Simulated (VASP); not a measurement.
# SrSmBr4 (F-43m) in VASP: single point with PBE

Aim: the single point of SrSmBr4 with PBE.

Everything below comes from runs of VASP 6.6.1. Logs are shortened: lines on timing, memory, paths and dates and some standing lists are left out, and cuts for length are marked.

## Step 1: The cell of the first run

The structure is cubic, space group F-43m (No. 216). The conventional cell has a = 9.018 Å, b = 9.018 Å, c = 9.018 Å, α = 90.00°, β = 90.00°, γ = 90.00°. Within 4.9 Å of Sr (site symmetry -43m) lie 12 Br at 3.74 Å and 4 Sm at 3.90 Å. Within 4.9 Å of Sm (site symmetry -43m) lie 12 Br at 3.74 Å and 4 Sr at 3.90 Å. Within 4.2 Å of Br (site symmetry 3m) lie 6 Br at 3.19 Å and 3 Sr at 3.74 Å and 3 Sm at 3.74 Å.

The cell was generated, and may not be a known phase.

## Step 2: Single point, PBE

INCAR reads:

```
SYSTEM = SrSmBr4
ALGO = All ; EDIFF = 1E-6
ENCUT = 690 ; GGA = PE
GGA_COMPAT = .FALSE. ; ISEARCH = 1
ISIF = 2 ; ISMEAR = 0
KPAR = 4 ; LASPH = .TRUE.
LCHARG = .FALSE. ; LMAXMIX = 6
LREAL = .FALSE. ; LWAVE = .FALSE.
NBANDS = 36 ; NELM = 300
PREC = Accurate ; SIGMA = 0.1
```

KPOINTS reads:

```
k-points
0
G
  4 4 4
  0 0 0
```

POSCAR reads:

```
SrSmBr4
1.0
    0.0000000000      4.5090681400      4.5090681400
    4.5090681400      0.0000000000      4.5090681400
    4.5090681400      4.5090681400      0.0000000000
Sr Sm Br
1 1 4
Direct
    0.0000000000      0.0000000000      0.0000000000
    0.7500000000      0.7500000000      0.7500000000
    0.3750000000      0.3750000000      0.8750000000
    0.3750000000      0.8750000000      0.3750000000
    0.8750000000      0.3750000000      0.3750000000
    0.3750000000      0.3750000000      0.3750000000
```

Potentials or basis: VASP PAW PBE potentials, release 64 (Sr_sv, Sm, Br).

Command:

```bash
> cat potpaw_PBE.64/Sr_sv/POTCAR potpaw_PBE.64/Sm/POTCAR potpaw_PBE.64/Br/POTCAR > POTCAR
> mpirun -np 4 vasp_std > vasp.out
```

OUTCAR:

```text
SYSTEM = SrSmBr4
   EDIFF = 1E-6
   ENCUT = 690
   GGA = PE
   ISIF = 2
   ISMEAR = 0
   LASPH = .TRUE.
   LREAL = .FALSE.
   NELM = 300
   PREC = Accurate

 ion  position               nearest neighbor table
   1  0.000  0.000  0.000-   3 3.74   4 3.74   5 3.74   4 3.74   5 3.74   6 3.74   3 3.74   5 3.74
                             6 3.74   3 3.74   4 3.74   6 3.74   2 3.90   2 3.90   2 3.90   2 3.90
   2  0.750  0.750  0.750-   1 3.90   1 3.90   1 3.90   1 3.90
   3  0.375  0.375  0.875-   1 3.74   1 3.74   1 3.74
   4  0.375  0.875  0.375-   1 3.74   1 3.74   1 3.74
   5  0.875  0.375  0.375-   1 3.74   1 3.74   1 3.74
   6  0.375  0.375  0.375-   1 3.74   1 3.74   1 3.74

  LATTYP: Found a face centered cubic cell.
 ALAT       =     9.0181362800

  Lattice vectors:

 A1 = (   0.0000000000,   4.5090681400,   4.5090681400)
 A2 = (   4.5090681400,   0.0000000000,   4.5090681400)
 A3 = (   4.5090681400,   4.5090681400,   0.0000000000)

Analysis of symmetry for initial positions (statically):
=====================================================================
 Subroutine PRICEL returns:
 Original cell was already a primitive cell.

 Routine SETGRP: Setting up the symmetry group for a
 face centered cubic supercell.

 Subroutine GETGRP returns: Found 24 space group operations
 (whereof 24 operations were pure point group operations)
 out of a pool of 48 trial point group operations.

The static configuration has the point symmetry T_d .

Analysis of symmetry for dynamics (positions and initial velocities):
=====================================================================
 Subroutine PRICEL returns:
 Original cell was already a primitive cell.

 Routine SETGRP: Setting up the symmetry group for a
 face centered cubic supercell.

 Subroutine GETGRP returns: Found 24 space group operations
 (whereof 24 operations were pure point group operations)
 out of a pool of 48 trial point group operations.

The dynamic configuration has the point symmetry T_d .

 Subroutine INISYM returns: Found 24 space group operations
 (whereof 24 operations are pure point group operations),
 and found     1 'primitive' translations

----------------------------------------------------------------------------------------

                                     Primitive cell

  volume of cell :     183.3540

  direct lattice vectors                    reciprocal lattice vectors
     0.000000000  4.509068140  4.509068140    -0.110887657  0.110887657  0.110887657
     4.509068140  0.000000000  4.509068140     0.110887657 -0.110887657  0.110887657
     4.509068140  4.509068140  0.000000000     0.110887657  0.110887657 -0.110887657

  length of vectors
     6.376785317  6.376785317  6.376785317     0.192063055  0.192063055  0.192063055

  position of ions in fractional coordinates (direct lattice)
     0.000000000  0.000000000  0.000000000
     0.750000000  0.750000000  0.750000000
     0.375000000  0.375000000  0.875000000
     0.375000000  0.875000000  0.375000000
     0.875000000  0.375000000  0.375000000
     0.375000000  0.375000000  0.375000000

  ion indices of the primitive-cell ions
   primitive index   ion index
                 1           1
                 2           2
                 3           3
                 4           4
                 5           5
                 6           6

----------------------------------------------------------------------------------------

 KPOINTS: k-points

Automatic generation of k-mesh.
 Grid dimensions read from file:
 generate k-points for:    4    4    4

 Generating k-lattice:

  Cartesian coordinates                     Fractional coordinates (reciprocal lattice)
    -0.027721914  0.027721914  0.027721914     0.250000000  0.000000000  0.000000000
     0.027721914 -0.027721914  0.027721914     0.000000000  0.250000000  0.000000000
     0.027721914  0.027721914 -0.027721914     0.000000000  0.000000000  0.250000000

  Length of vectors
     0.048015764  0.048015764  0.048015764

  Shift w.r.t. Gamma in fractional coordinates (k-lattice)
     0.000000000  0.000000000  0.000000000

 Subroutine IBZKPT returns following result:
 ===========================================

 Found      8 irreducible k-points:

 Following reciprocal coordinates:
            Coordinates               Weight
  0.000000  0.000000  0.000000      1.000000
  0.250000  0.000000  0.000000      8.000000
  0.500000  0.000000  0.000000      4.000000
  0.250000  0.250000  0.000000      6.000000
  0.500000  0.250000  0.000000     24.000000
 -0.250000  0.250000  0.000000     12.000000
  0.500000  0.500000  0.000000      3.000000
 -0.250000  0.500000  0.250000      6.000000
   k-points           NKPTS =      8   k-points in BZ     NKDIM =      8   number of bands    NBANDS=     36
   number of dos      NEDOS =    301   number of ions     NIONS =      6
   total plane-waves  NPLWV = 175616
   dimension x,y,z NGX =    56 NGY =   56 NGZ =   56
   dimension x,y,z NGXF=   112 NGYF=  112 NGZF=  112
   ions per type =               1   1   4
   NGX,Y,Z   is equivalent  to a cutoff of  14.60, 14.60, 14.60 a.u.
   NGXF,Y,Z  is equivalent  to a cutoff of  29.20, 29.20, 29.20 a.u.
 SYSTEM =  SrSmBr4
   PREC   = accura    normal or accurate (medium, high low for compatibility)
   ISTART =      0    job   : 0-new  1-cont  2-samecut
   ICHARG =      2    charge: 1-file 2-atom 10-const
   ISPIN  =      1    spin polarized calculation?
   LNONCOLLINEAR =      F non collinear calculations
   LSORBIT =      F    spin-orbit coupling
   LASPH  =      T    aspherical Exc in radial PAW
   ENCUT  =  690.0 eV  50.71 Ry    7.12 a.u.  13.66 13.66 13.66*2*pi/ulx,y,z
   NELM   =    300;   NELMIN=  2; NELMDL= -5     # of ELM steps
   EDIFF  = 0.1E-05   stopping-criterion for ELM
   LREAL  =      F    real-space projection
   EDIFFG = 0.1E-04   stopping-criterion for IOM
   NSW    =      0    number of steps for IOM
   IBRION =     -1    ionic relax: 0-MD 1-quasi-New 2-CG
   NFREE  =      0    steps in history (QN), initial steepest desc. (CG)
   ISIF   =      2    stress and relaxation
   ISYM   =      2    0-nonsym 1-usesym 2-fastsym
   POTIM  = 0.5000    time-step for ionic-motion
   TEBEG  =    0.0;   TEEND  =   0.0 temperature during run
   PSTRESS=    0.0 pullay stress
   NELECT =      54.0000    total number of electrons
   NUPDOWN=      -1.0000    fix difference up-down
   EMIN   =  10.00;   EMAX   =-10.00  energy-range for DOS
   EFERMI =   0.00;   METHOD = LEGACY
   ISMEAR =     0;   SIGMA  =   0.10  broadening in eV -4-tet -1-fermi 0-gaus
   EFERMI_NEDOS =   21; number of points for ismear=-14 and -15
   IALGO  =     58    algorithm
   IMIX   =      4    mixing-type and parameters
     AMIX     =   0.40;   BMIX     =  1.00
     AMIX_MAG =   1.60;   BMIX_MAG =  1.00
  volume/ion in A,a.u.               =      30.56       206.22
  Fermi-wavevector in a.u.,A,eV,Ry     =   1.089204  2.058297 16.141485  1.186366
  Thomas-Fermi vector in A             =   2.225402
   LORBIT       =      0    0 simple, 1 ext, 2 COOP (PROOUT), +10 PAW based schemes
   GGA     = PE    functional components
   LHFCALC =     F    Hartree Fock is set to
   AEXX    =    0.0000 exact exchange contribution
   IVDW    =     0    specifies the selected vdW correction
   LEPSILON=     F    determine dielectric tensor
   LRPA    =     F    only Hartree local field effects (RPA)
 non-spin polarized calculation
 Gauss-broadening in eV      SIGMA  =   0.10
  energy-cutoff  :      690.00
  volume of cell :      183.35
 maximum number of plane-waves:      7631
 NGX is ok and might be reduce to    56

 number of electron      54.0000005 magnetization

 Free energy of the ion-electron system (eV)
  ---------------------------------------------------
  ext. energy  EPLUGINS =         0.00000000
  ---------------------------------------------------
  free energy    TOTEN  =       -16.36212311 eV

  energy without entropy =      -16.20569981  energy(sigma->0) =      -16.28391146

 E-fermi :   3.3778     XC(G=0):  -8.9314

 val. band max:        3.3772998980   @ k =   0.5000   0.5000   0.0000
 cond. band min:       3.3809787935   @ k =   0.2500   0.0000   0.0000
 fundamental gap:      0.0036788955
 Fermi energy:         3.3777795211

 k-point     1 :       0.0000    0.0000    0.0000
  band No.  band energies     occupation
      1     -37.1249      2.00000
      2     -34.1895      2.00000
      3     -17.0026      2.00000
      4     -17.0026      2.00000
      5     -17.0026      2.00000
      6     -16.1153      2.00000
[... 28 lines left out ...]
     35       4.2404      0.00000
     36       6.0167      0.00000

 k-point     2 :       0.2500    0.0000    0.0000
  band No.  band energies     occupation
      1     -37.1249      2.00000
      2     -34.1895      2.00000
      3     -17.0052      2.00000
      4     -17.0038      2.00000
      5     -17.0038      2.00000
      6     -16.1189      2.00000
[... 28 lines left out ...]
     35       4.4620      0.00000
     36       5.7171      0.00000

 k-point     3 :       0.5000    0.0000    0.0000
  band No.  band energies     occupation
      1     -37.1249      2.00000
      2     -34.1895      2.00000
      3     -17.0082      2.00000
      4     -17.0049      2.00000
      5     -17.0049      2.00000
      6     -16.1219      2.00000
[... 28 lines left out ...]
     35       4.8511      0.00000
     36       5.2042      0.00000

 k-point     4 :       0.2500    0.2500    0.0000
  band No.  band energies     occupation
      1     -37.1249      2.00000
      2     -34.1895      2.00000
      3     -17.0057      2.00000
      4     -17.0057      2.00000
      5     -17.0029      2.00000
      6     -16.1209      2.00000
[... 28 lines left out ...]
     35       4.3758      0.00000
     36       5.6945      0.00000

 k-point     5 :       0.5000    0.2500    0.0000
  band No.  band energies     occupation
      1     -37.1249      2.00000
      2     -34.1895      2.00000
      3     -17.0107      2.00000
      4     -17.0068      2.00000
      5     -17.0019      2.00000
      6     -16.1226      2.00000
[... 28 lines left out ...]
     35       4.4836      0.00000
     36       5.2680      0.00000

 k-point     6 :      -0.2500    0.2500    0.0000
  band No.  band energies     occupation
      1     -37.1249      2.00000
      2     -34.1895      2.00000
      3     -17.0105      2.00000
      4     -17.0049      2.00000
      5     -17.0024      2.00000
      6     -16.1209      2.00000
[... 28 lines left out ...]
     35       4.6865      0.00000
     36       5.3049      0.00000

 k-point     7 :       0.5000    0.5000    0.0000
  band No.  band energies     occupation
      1     -37.1249      2.00000
      2     -34.1895      2.00000
      3     -17.0088      2.00000
      4     -17.0088      2.00000
      5     -17.0033      2.00000
      6     -16.1257      2.00000
[... 28 lines left out ...]
     35       4.6294      0.00000
     36       5.0556      0.00000

 k-point     8 :      -0.2500    0.5000    0.2500
  band No.  band energies     occupation
      1     -37.1249      2.00000
      2     -34.1895      2.00000
      3     -17.0116      2.00000
      4     -17.0090      2.00000
      5     -17.0005      2.00000
      6     -16.1225      2.00000
[... 28 lines left out ...]
     35       4.5882      0.00000
     36       4.9430      0.00000

------------------------ aborting loop because EDIFF is reached ----------------------------------------

  FORCE on cell =-STRESS in cart. coord.  units (eV):
  Direction    XX          YY          ZZ          XY          YZ          ZX
  --------------------------------------------------------------------------------------
  -------------------------------------------------------------------------------------
  Total        2.6972036      2.6972036      2.6972036      0.0000000      0.0000000      0.0000000
  in kB       23.5686071     23.5686071     23.5686071      0.0000000      0.0000000      0.0000000
  external PRESSURE =      23.5686071 kB  Pullay stress =       0.0000000 kB

 VOLUME and BASIS-vectors are now :
 -----------------------------------------------------------------------------
  energy-cutoff  :      690.00
  volume of cell :      183.35
      direct lattice vectors                 reciprocal lattice vectors
     0.000000000  4.509068140  4.509068140    -0.110887657  0.110887657  0.110887657
     4.509068140  0.000000000  4.509068140     0.110887657 -0.110887657  0.110887657
     4.509068140  4.509068140  0.000000000     0.110887657  0.110887657 -0.110887657

 POSITION                                       TOTAL-FORCE (eV/Angst)
 -----------------------------------------------------------------------------------
      0.00000      0.00000      0.00000         0.000000      0.000000      0.000000
      6.76360      6.76360      6.76360         0.000000     -0.000000      0.000000
      5.63634      5.63634      3.38180         0.010449      0.010449     -0.010449
      5.63634      3.38180      5.63634         0.010449     -0.010449      0.010449
      3.38180      5.63634      5.63634        -0.010449      0.010449      0.010449
      3.38180      3.38180      3.38180        -0.010449     -0.010449     -0.010449
 -----------------------------------------------------------------------------------
    total drift:                               -0.000000     -0.000000     -0.000000

  FREE ENERGIE OF THE ION-ELECTRON SYSTEM (eV)
  ---------------------------------------------------
  free  energy   TOTEN  =       -16.3621231116 eV

  energy  without entropy=      -16.2056955592  energy(sigma->0) =      -16.28390934
```

Run time: 4.2 min. Hardware: 4 MPI ranks of Intel Xeon Platinum 8488C (Sapphire Rapids), shared host; peak memory 0.56 GiB.

What came out:

```
Free energy            : -16.3621 eV
Pressure               : 2.4 GPa
Band gap on the k mesh : zero (bands 27 and 28 overlap by 0.12 eV)
```

Levels at points of the mesh, in eV from the Fermi level:
```csv
k point,band 25,band 26,band 27,band 28,band 29,band 30,band 31,band 32
"(0.00, 0.00, 0.00)",-0.06,-0.06,0.09,0.09,0.09,0.24,0.24,0.24
"(0.50, 0.00, 0.00)",-0.15,-0.12,-0.03,-0.03,0.11,0.21,0.21,0.23
"(0.50, 0.50, 0.00)",-0.22,-0.06,0.00,0.00,0.21,0.21,0.25,0.82
```

Caveat: spin-orbit coupling is left out, which moves the levels of the heavy elements; the run has no spin polarisation; semilocal functionals describe open f shells poorly, which spoils levels, moments and volumes. Spin polarisation is off, so any magnetic state and its effect on volume and gap are missing.
